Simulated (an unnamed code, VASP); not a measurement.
CaSc: VASP beside the unnamed code

```
CELL_PARAMETERS angstrom
3.56830 0.00000 0.00000
0.00000 3.56830 0.00000
0.00000 0.00000 5.06756
ATOMIC_POSITIONS crystal
Ca 0.50000 0.50000 0.50000
Sc 0.00000 0.00000 0.00000
```

Alike in both runs: task relaxation of cell and atoms; functional PBE; k mesh 16 × 16 × 12; occupations gaussian, width 0.1 eV; no spin polarisation.

|  | VASP | unnamed code |
| --- | --- | --- |
| version | VASP 6.6.1 | unnamed code |
| potentials or method | VASP PAW PBE potentials, release 64 (Ca_sv, Sc_sv) | scalar-relativistic, plane waves, PAW |
| plane-wave cutoff (eV) | 600 | 420 |
| valence electrons in the cell | 21 | 21 |

```tsv
	VASP	unnamed code	unnamed code less VASP
gap on the k mesh at the Fermi level, each at its own relaxed structure (eV)	none	none	-
relaxed volume (Å³/atom)	31.90	31.86	-0.044
relaxed length of the cell vector where the two differ most in proportion (Å)	5.280	5.275	-0.0054
```

A gap of «none» marks a metal or a gap that the smearing closes.

How long it took:

- unnamed code: 105 s of wall time on 1 thread of an Arm Neoverse V1, started by `dft run input.yaml --threads 1 --pin off --max-ram 2560MiB --backend cpu --events-out ev --progress --plain --runs-dir out`.

Each time is that of a single run on a shared host, so it is rough. The unnamed code's time covers its whole relaxation, of 6 steps. The unnamed code was a development build.
